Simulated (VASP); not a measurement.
# TePb (Fm-3m) in VASP: a series of runs, part 2 of 2

VASP 6.6.1.

## Step 3: Elastic constants, LDA

This run uses another cell than the first one, of 32.49 Å³/atom.

The input, INCAR:

```
SYSTEM = TePb
PREC = Accurate
ENCUT = 600
EDIFF = 1E-8
ISMEAR = 0
SIGMA = 0.01
LREAL = .FALSE.
LASPH = .TRUE.
NELM = 80
ALGO = Normal
ISIF = 3
LWAVE = .FALSE.
LCHARG = .FALSE.
NBANDS = 17
IBRION = 6
NFREE = 2
POTIM = 0.015
NSW = 1
```

The input, KPOINTS:

```
regular mesh
0
G
  6 6 6
  0 0 0
```

The input, POSCAR:

```
TePb
1.0
    0.0000000000      3.1908987395      3.1908987395
    3.1908987395      0.0000000000      3.1908987395
    3.1908987395      3.1908987395      0.0000000000
Te Pb
1 1
Direct
    0.5000000000      0.5000000000      0.5000000000
    0.0000000000      0.0000000000      0.0000000000
```

Potentials or basis: VASP PAW LDA potentials, release 64 (Te, Pb_d).

The run is started by

```sh
$ cat potpaw_LDA.64/Te/POTCAR potpaw_LDA.64/Pb_d/POTCAR > POTCAR
$ mpirun -np 1 vasp_std > vasp.out
```

OUTCAR:

```text
SYSTEM = TePb
   PREC = Accurate
   ENCUT = 600
   EDIFF = 1E-8
   ISMEAR = 0
   LREAL = .FALSE.
   LASPH = .TRUE.
   NELM = 80
   ISIF = 3
   IBRION = 6
   NFREE = 2
   POTIM = 0.015
   NSW = 1

 ion  position               nearest neighbor table
   1  0.500  0.500  0.500-   2 3.19   2 3.19   2 3.19   2 3.19   2 3.19   2 3.19
   2  0.000  0.000  0.000-   1 3.19   1 3.19   1 3.19   1 3.19   1 3.19   1 3.19

  LATTYP: Found a face centered cubic cell.
 ALAT       =     6.3817974790

  Lattice vectors:

 A1 = (   0.0000000000,   3.1908987395,   3.1908987395)
 A2 = (   3.1908987395,   0.0000000000,   3.1908987395)
 A3 = (   3.1908987395,   3.1908987395,   0.0000000000)

Analysis of symmetry for initial positions (statically):
=====================================================================
 Subroutine PRICEL returns:
 Original cell was already a primitive cell.

 Routine SETGRP: Setting up the symmetry group for a
 face centered cubic supercell.

 Subroutine GETGRP returns: Found 48 space group operations
 (whereof 48 operations were pure point group operations)
 out of a pool of 48 trial point group operations.

The static configuration has the point symmetry O_h .

Analysis of symmetry for dynamics (positions and initial velocities):
=====================================================================
 Subroutine PRICEL returns:
 Original cell was already a primitive cell.

 Routine SETGRP: Setting up the symmetry group for a
 face centered cubic supercell.

 Subroutine GETGRP returns: Found 48 space group operations
 (whereof 48 operations were pure point group operations)
 out of a pool of 48 trial point group operations.

The dynamic configuration has the point symmetry O_h .

 Subroutine INISYM returns: Found 48 space group operations
 (whereof 48 operations are pure point group operations),
 and found     1 'primitive' translations

----------------------------------------------------------------------------------------

                                     Primitive cell

  volume of cell :      64.9784

  direct lattice vectors                    reciprocal lattice vectors
     0.000000000  3.190898740  3.190898740    -0.156695665  0.156695665  0.156695665
     3.190898740  0.000000000  3.190898740     0.156695665 -0.156695665  0.156695665
     3.190898740  3.190898740  0.000000000     0.156695665  0.156695665 -0.156695665

  length of vectors
     4.512612274  4.512612274  4.512612274     0.271404853  0.271404853  0.271404853

  position of ions in fractional coordinates (direct lattice)
     0.500000000  0.500000000  0.500000000
     0.000000000  0.000000000  0.000000000

  ion indices of the primitive-cell ions
   primitive index   ion index
[... 223 lines left out ...]

 number of electron      19.9999999 magnetization

------------------------ aborting loop because EDIFF is reached ----------------------------------------
[... 67 lines left out ...]
--------------------------------------- Ionic step       17  -------------------------------------------

 number of electron      20.0000000 magnetization

 Free energy of the ion-electron system (eV)
  ---------------------------------------------------
  ext. energy  EPLUGINS =         0.00000000
  ---------------------------------------------------
  free energy    TOTEN  =        -8.77567649 eV

  energy without entropy =       -8.77567649  energy(sigma->0) =       -8.77567649

 E-fermi :   5.9960     XC(G=0):  -9.7398

 val. band max:        5.9197454919   @ k =   0.5000   0.0000   0.0000
 cond. band min:       6.4767380617   @ k =   0.5000   0.0000   0.0000
 fundamental gap:      0.5569925698
 Fermi energy:         5.9959629982

 k-point     1 :       0.0000    0.0000    0.0000
  band No.  band energies     occupation
      1     -10.8282      2.00000
      2     -10.8282      2.00000
      3     -10.8112      2.00000
      4     -10.8112      2.00000
      5     -10.8112      2.00000
      6      -6.4609      2.00000
[... 457 lines left out ...]
      4     -10.7939      2.00000
      5     -10.7875      2.00000
      6      -4.5915      2.00000
[... 9 lines left out ...]
     16      14.1974      0.00000
     17      16.2928      0.00000

 [... further k-points ...]

------------------------ aborting loop because EDIFF is reached ----------------------------------------

  FORCE on cell =-STRESS in cart. coord.  units (eV):
  Direction    XX          YY          ZZ          XY          YZ          ZX
  --------------------------------------------------------------------------------------
  -------------------------------------------------------------------------------------
  Total        0.0433696      0.0392707      0.0392707     -0.0000000     -0.0000000      0.0000000
  in kB        1.0693683      0.9683003      0.9683003     -0.0000000     -0.0000000      0.0000000
  external PRESSURE =       1.0019896 kB  Pullay stress =       0.0000000 kB
[... 17 lines left out ...]
  FREE ENERGIE OF THE ION-ELECTRON SYSTEM (eV)
  ---------------------------------------------------
  free  energy   TOTEN  =        -8.7756764901 eV

  energy  without entropy=       -8.7756764901  energy(sigma->0) =       -8.77567649

 INTERNAL STRAIN TENSORS FROM STRAINED CELLS
 ============================================

 INTERNAL STRAIN TENSOR FOR ION    1 for displacements in x,y,z  (eV/Angst):
          X           Y           Z          XY          YZ          ZX
  --------------------------------------------------------------------------------
  x    -0.00000     0.00000    -0.00000    -0.00000    -0.00000     0.00000
  y     0.00000     0.00000    -0.00000    -0.00000     0.00000     0.00000
  z    -0.00000     0.00000    -0.00000     0.00000    -0.00000     0.00000

 INTERNAL STRAIN TENSORS FROM DISPLACED ATOMS
 ============================================

 INTERNAL STRAIN TENSOR FOR ION    1 for displacements in x,y,z  (eV/Angst):
          X           Y           Z          XY          YZ          ZX
  --------------------------------------------------------------------------------
  x     0.00000     0.00000     0.00000     0.00000     0.00000     0.00000
  y     0.00000     0.00000     0.00000     0.00000     0.00000     0.00000
  z     0.00000     0.00000     0.00000     0.00000     0.00000     0.00000

 INTERNAL STRAIN TENSOR FOR ION    2 for displacements in x,y,z  (eV/Angst):
          X           Y           Z          XY          YZ          ZX
  --------------------------------------------------------------------------------
  x     0.00000     0.00000     0.00000     0.00000     0.00000     0.00000
  y     0.00000     0.00000     0.00000     0.00000     0.00000     0.00000
  z     0.00000     0.00000     0.00000     0.00000     0.00000     0.00000

 Eigenvectors and eigenvalues of the dynamical matrix
 ----------------------------------------------------

   1 f  =    1.070481 THz     6.726032 2PiTHz   35.707412 cm-1     4.427153 meV
             X         Y         Z           dx          dy          dz
      3.190899  3.190899  3.190899     0.000000    0.785177    0.000000
      0.000000  0.000000  0.000000     0.000000   -0.619272    0.000000
[... 21 lines left out ...]
   6 f/i=    0.002615 THz     0.016432 2PiTHz    0.087236 cm-1     0.010816 meV
             X         Y         Z           dx          dy          dz
      3.190899  3.190899  3.190899     0.000000    0.000000   -0.619272
      0.000000  0.000000  0.000000     0.000000    0.000000   -0.785177

--------------------------------------------------------------------------------------------------------

 ELASTIC MODULI CONTR FROM IONIC RELAXATION (kBar)
 Direction    XX          YY          ZZ          XY          YZ          ZX
 --------------------------------------------------------------------------------
 XX           0.0000      0.0000      0.0000      0.0000      0.0000      0.0000
 YY           0.0000      0.0000      0.0000      0.0000      0.0000      0.0000
 ZZ           0.0000      0.0000      0.0000      0.0000      0.0000      0.0000
 XY           0.0000      0.0000      0.0000      0.0000      0.0000      0.0000
 YZ           0.0000      0.0000      0.0000      0.0000      0.0000      0.0000
 ZX           0.0000      0.0000      0.0000      0.0000      0.0000      0.0000
 --------------------------------------------------------------------------------

 TOTAL ELASTIC MODULI (kBar)
 Direction    XX          YY          ZZ          XY          YZ          ZX
 --------------------------------------------------------------------------------
 XX        1386.9823     54.5841     54.5841     -0.0000      0.0000      0.0000
 YY          54.5841   1386.9823     54.5841      0.0000      0.0000      0.0000
 ZZ          54.5841     54.5841   1386.9823     -0.0000      0.0000      0.0000
 XY          -0.0000      0.0000     -0.0000    156.9328      0.0000      0.0000
 YZ           0.0000      0.0000      0.0000      0.0000    156.9328      0.0000
 ZX           0.0000      0.0000      0.0000      0.0000      0.0000    156.9328
 --------------------------------------------------------------------------------
```

stdout:

```text
POSCAR found type information on POSCAR TePb
 POSCAR found :  2 types and       2 ions
 scaLAPACK will be used
 LDA part: xc-table for (Slater(with rela. corr.)+CA(PZ))
 , standard interpolation
 POSCAR, INCAR and KPOINTS ok, starting setup
 FFT: planning ... GRIDC
 FFT: planning ... GRID_SOFT
 FFT: planning ... GRID
 WAVECAR not read
 entering main loop
 Found     2 degrees of freedom:
 Adding 6 more for cell shape distortion
 Finite differences POTIM= 0.01500 DOF=   8
 bond charge predicted
 Finite differences progress:
 bond charge predicted
 Finite differences progress:
 bond charge predicted
 Finite differences progress:
 bond charge predicted
 Finite differences progress:
 bond charge predicted
 Finite differences progress:
 bond charge predicted
 Finite differences progress:
 bond charge predicted
 Finite differences progress:
 bond charge predicted
 Finite differences progress:
 bond charge predicted
 Finite differences progress:
 bond charge predicted
 Finite differences progress:
 bond charge predicted
 Finite differences progress:
 bond charge predicted
 Finite differences progress:
 bond charge predicted
 Finite differences progress:
 bond charge predicted
 Finite differences progress:
 bond charge predicted
 Finite differences progress:
 bond charge predicted
 Finite differences progress:
```

Run time: 4.9 min. Hardware: 1 thread of Intel Xeon 6975P-C (Granite Rapids), shared host; peak memory 0.27 GiB.

What came out:

- Elastic constants C11, C12, C44: 139, 6, 16 GPa
- Voigt bulk modulus: 50 GPa
- Highest phonon frequency at Γ, LO-TO splitting left out: 36 cm⁻¹

Phonon frequencies in cm⁻¹ (negative: imaginary):
| q point | frequencies |
| --- | --- |
| (0.000, 0.000, 0.000) | 0 0 0 36 36 36 |

Elastic tensor in Voigt notation (GPa, in the Cartesian axes of the cell as first typed):
```
139   6   6   0   0   0
  6 139   6   0   0   0
  6   6 139   0   0   0
  0   0   0  16   0   0
  0   0   0   0  16   0
  0   0   0   0   0  16
```

Clamped-ion elastic tensor (GPa):
```
139   6   6   0   0   0
  6 139   6   0   0   0
  6   6 139   0   0   0
  0   0   0  16   0   0
  0   0   0   0  16   0
  0   0   0   0   0  16
```

On the elastic constants: the cell is under a pressure of 0.10 GPa, the mean of the first three numbers on the first "in kB" line of OUTCAR. That line isn't among those quoted here. By the convention of its IBRION = 6 tables, VASP leaves the pressure out of the nine constants of the upper-left block (C11, C12, …, C33). The slopes of stress against strain, which give the moduli and decide stability, include it. So 0.10 GPa was added to those nine, and the others, such as C44, are unchanged. The table in the OUTCAR excerpt is as VASP printed it.

Caveat: spin-orbit coupling is left out, which moves the levels of the heavy elements.
